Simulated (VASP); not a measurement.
Input of a VASP 6.6.1 run:

The input INCAR:

```
SYSTEM = BAs
PREC = Accurate
ENCUT = 520
EDIFF = 1E-6
ISMEAR = -1
SIGMA = 0.02
LREAL = .FALSE.
LASPH = .TRUE.
NELM = 80
ALGO = Normal
ISIF = 2
LWAVE = .FALSE.
LCHARG = .TRUE.
GGA = PE
LELF = .TRUE.
LVHAR = .TRUE.
NBANDS = 11
```

KPOINTS

```
Automatic mesh
0
G
  10 10 10
  0 0 0
```

File POSCAR:

```
BAs
1.0
   -0.0380339445      2.4016710116      2.4016710116
    2.4016710116     -0.0380339445      2.4016710116
    2.4016710116      2.4016710116     -0.0380339445
B As
1 1
Direct
   -0.0005846621     -0.0005846621     -0.0005846621
    0.2505846621      0.2505846621      0.2505846621
```

Potentials or basis: VASP PAW PBE potentials, release 64 (B, As).

Command:

```bash
$ cat potpaw_PBE.64/B/POTCAR potpaw_PBE.64/As/POTCAR > POTCAR
$ mpirun -np 1 vasp_std > vasp.out
```

(1) Estimate the largest force.

(2) Estimate the band gap on the k mesh.

(3) What does it give for the pressure?

## Answers

(1) 0.027 eV/Å.

(2) 1.11 eV, indirect (least direct gap 3.02 eV).

(3) -1.9 GPa.

Caveat: the cell differs from its parent crystal (epitaxial 111 strain +2.0%).

Cost: the PBE single point behind this (2 atoms in its input) took 57 s on one MPI rank of Intel Xeon 8259CL. The host was shared with other jobs.
